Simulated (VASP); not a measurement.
Write the native input for VASP 6.6.1 that does the following.

- Task: single point
- Functional: LDA
- Potentials or basis: VASP PAW LDA potentials, release 64 (Al, O)
- Cutoff: 600 eV
- k mesh: 12 × 12 × 4
- Occupations: gaussian, width 0.01 eV
- Spin: no spin polarisation
- Dipole correction: no
- Further INCAR settings: ALGO = Normal; EDIFF = 1e-06; NBANDS = 20

The structure of Al2O3 lies in POSCAR:

```
Al2O3
1.0
    3.0174830000      0.0000000000      0.0000000000
   -1.5087415000      2.6132169335      0.0000000000
    0.0000000000      0.0000000000      7.5746360000
Al O
2 3
Direct
    0.0000000000      0.0000000000      0.2779510000
    0.0000000000      0.0000000000      0.7220490000
    0.3333333333      0.6666666667      0.1994540000
    0.6666666667      0.3333333333      0.8005460000
    0.0000000000      0.0000000000      0.5000000000
```

One way to write it, as run:

INCAR

```
SYSTEM = Al2O3
ALGO     = Normal         ! electronic algorithm
EDIFF    = 1E-6           ! SCF threshold, eV
ENCUT    = 600            ! plane-wave cutoff, eV
GGA      = CA             ! functional
GGA_COMPAT= .FALSE.      
ISIF     = 2              ! what is computed and relaxed
ISMEAR   = 0              ! smearing method
LASPH    = .TRUE.         ! aspherical terms in the spheres
LCHARG   = .FALSE.        ! write CHGCAR
LREAL    = .FALSE.        ! projectors in reciprocal space
LWAVE    = .FALSE.        ! write WAVECAR
NBANDS   = 20             ! bands
NELM     = 120            ! most SCF steps
PREC     = Accurate       ! precision mode
SIGMA    = 0.01           ! smearing width, eV
```

KPOINTS

```
k-points
0
G
  12 12 4
  0 0 0
```

Potentials or basis: VASP PAW LDA potentials, release 64 (Al, O).

Launch:

```bash
$ cat potpaw_LDA.64/Al/POTCAR potpaw_LDA.64/O/POTCAR > POTCAR
$ mpirun -np 1 vasp_std > vasp.out
```

Results of the run:

- Pressure: -7.8 GPa
- Largest force: 0.431 eV/Å
- Band gap on the k mesh: 2.19 eV

Caveat: the cell stands under tension.

Wall time 2.1 min on 1 thread of Intel Xeon 8481C, on a shared host, peak memory 0.2 GiB.
